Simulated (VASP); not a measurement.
# N: electric field gradients with PBE

Crystal: N.

```
N
1.0
     4.05000    0.00000    0.00000
    -2.02500    3.50740    0.00000
     0.00000    0.00000    6.60400
N
4
Direct
  0.33333 0.66667 0.33800
  0.66667 0.33333 0.83800
  0.33333 0.66667 0.16200
  0.66667 0.33333 0.66200
```

| Property | Result |
| --- | --- |
| Program | VASP 6.6.1 |
| Task | electric field gradients |
| Functional | PBE |
| Potentials or basis | VASP PAW PBE potentials, release 64 (N) |
| Cutoff | 520 eV |
| k mesh | 8 × 8 × 4 |
| Occupations | fermi-dirac, width 0.03 eV |
| Spin | no spin polarisation |
| Dipole correction | no |
| Further INCAR settings | ALGO = Normal; EDIFF = 1e-08; NBANDS = 18 |

| Item | Value |
| --- | --- |
| Pressure | -7.6 GPa |
| Largest force | 6.184 eV/Å |
| Band gap on the k mesh | 6.03 eV (least direct gap 6.43 eV) |
| Largest electric field gradient by atom | N -107.6 V/Å² |

Forces in eV/Å, atoms in the order of the input:
```
N    0.000  0.000 -6.184
N    0.000  0.000 -6.184
N    0.000  0.000  6.184
N    0.000  0.000  6.184
```

Stress tensor (GPa, compression positive):
```
  0.50   0.00   0.00
  0.00   0.50   0.00
  0.00   0.00 -23.66
```

Levels at points of the mesh, in eV from the valence-band top:
```
           k point  band 6  band 7  band 8  band 9  band 10  band 11  band 12  band 13  band 14  band 15
(0.00, 0.00, 0.00)   -1.58   -1.52   -1.40   -1.40     0.00     6.79     6.79     7.41     7.41    10.00
(0.50, 0.00, 0.00)   -1.89   -1.72   -1.42   -0.74    -0.30     6.20     6.47     7.03     7.55    11.45
(0.00, 0.00, 0.50)   -1.49   -1.49   -1.49   -0.67    -0.67     7.09     7.09     7.09     7.09    10.06
(0.50, 0.00, 0.50)   -1.82   -1.58   -1.58   -0.66    -0.66     6.65     6.65     6.99     6.99    12.40
```

Electric field gradients, principal values (V/Å²):
```csv
atom,least,middle,greatest (by size)
1 N,53.801,53.802,-107.602
2 N,53.801,53.802,-107.602
3 N,53.801,53.802,-107.602
4 N,53.801,53.802,-107.602
```

It took 26 s on 1 thread of AMD EPYC 9R45 96-Core Processor (Zen 5), with other jobs on the host, peak memory 0.17 GiB.

Caveat: the standard files for N, O and F lose accuracy on very short bonds; the stress differs along the axes, from -24 to 1 GPa; this functional lacks dispersion, which holds the molecules together, so the pressure and a relaxed volume are unreliable; without QUAD_EFG the Cq values of the log hold for a quadrupole moment of 1 mb, not for the nuclei; forces of over 1 eV/Å act on the atoms, so gaps and moduli don't describe the material at rest. As with any semilocal functional, this PBE gap is likely too small.
